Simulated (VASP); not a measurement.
A run of VASP 6.6.1 is set up as follows.

INCAR

```
  PREC = Accurate
  ENCUT = 520
  EDIFF = 1E-6
  ISMEAR = 0
  SIGMA = 0.05
  LREAL = False
  LASPH = True
  NELM = 100
  ALGO = Normal
  ISIF = 2
  LWAVE = False
  LCHARG = False
  GGA = PE
  IVDW = 12
  NBANDS = 35
```

File KPOINTS:

```
Automatic mesh
0
Gamma
  12 12 4
```

Contents of POSCAR:

```
MoS2
1.0
    3.1493511224      0.0000000000      0.0000000000
   -1.5746755612      2.7274180774      0.0000000000
    0.0000000000      0.0000000000     12.2721151994
Mo S
2 4
Direct
    0.3333333333      0.6666666667      0.2500000000
    0.6666666667      0.3333333333      0.7500000000
    0.3333333333      0.6666666667      0.6204905687
    0.6666666667      0.3333333333      0.1204905687
    0.3333333333      0.6666666667      0.8795094313
    0.6666666667      0.3333333333      0.3795094313
```

Potentials or basis: VASP PAW PBE potentials, release 64 (Mo_sv, S).

Run with:

```console
$ cat potpaw_PBE.64/Mo_sv/POTCAR potpaw_PBE.64/S/POTCAR > POTCAR
$ mpirun -np 1 vasp_std > vasp.out
```

(1) What does it give for the dispersion energy per atom?

(2) Estimate the pressure.

Results:

(1) -0.431 eV.

(2) -2.6 GPa.

Caveat: the cell differs from its parent crystal (strain +0.000 along x and y, +0.015 along z).

The PBE+D3(BJ) single point behind this (6 atoms in its input) needed 3.3 min of wall time on one MPI rank of Intel Xeon Platinum 8259CL (Skylake/Cascade Lake). The host was shared with other jobs.
